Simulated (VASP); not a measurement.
Input of a VASP 6.6.1 run:

INCAR

```
SYSTEM = ScAs5
ALGO = Normal
EDIFF = 1E-6
ENCUT = 520
GGA = PE
ISIF = 2
ISMEAR = 0
LASPH = .True.
LCHARG = .False.
LREAL = .False.
LWAVE = .False.
NBANDS = 27
NELM = 60
PREC = Accurate
SIGMA = 0.1
```

The input KPOINTS:

```
k-points
0
Gamma
  6 6 4
  0 0 0
```

Contents of POSCAR:

```
ScAs5
1.0
    5.7464482000      0.0000000000      0.0000000000
   -2.8732241000      4.9765701200      0.0000000000
    0.0000000000      0.0000000000      4.6703653800
Sc As
1 5
Direct
    0.0000000000      0.0000000000      0.0000000000
    0.0000000000      0.5000000000      0.5000000000
    0.3333333300      0.6666666700      0.0000000000
    0.6666666700      0.3333333300      0.0000000000
    0.5000000000      0.0000000000      0.5000000000
    0.5000000000      0.5000000000      0.5000000000
```

Potentials or basis: VASP PAW PBE potentials, release 64 (Sc_sv, As).

Launch:

```console
$ cat potpaw_PBE.64/Sc_sv/POTCAR potpaw_PBE.64/As/POTCAR > POTCAR
$ mpirun -np 1 vasp_std > vasp.out
```

Question: Estimate the band gap on the k mesh.

Answer: Zero (bands 18 and 19 overlap by 1.66 eV).

Question: Estimate the pressure.

Answer: -3.5 GPa.

Stress tensor (GPa, compression positive):
```
-4.51  0.00  0.00
 0.00 -4.51  0.00
 0.00  0.00 -1.41
```

Caveat: the cell stands under tension.

Run time: the PBE single point behind this (6 atoms in its input) took 1.9 min of wall time on one MPI rank of Intel Xeon Platinum 8259CL (Skylake/Cascade Lake). The host was shared, so the time is rough.
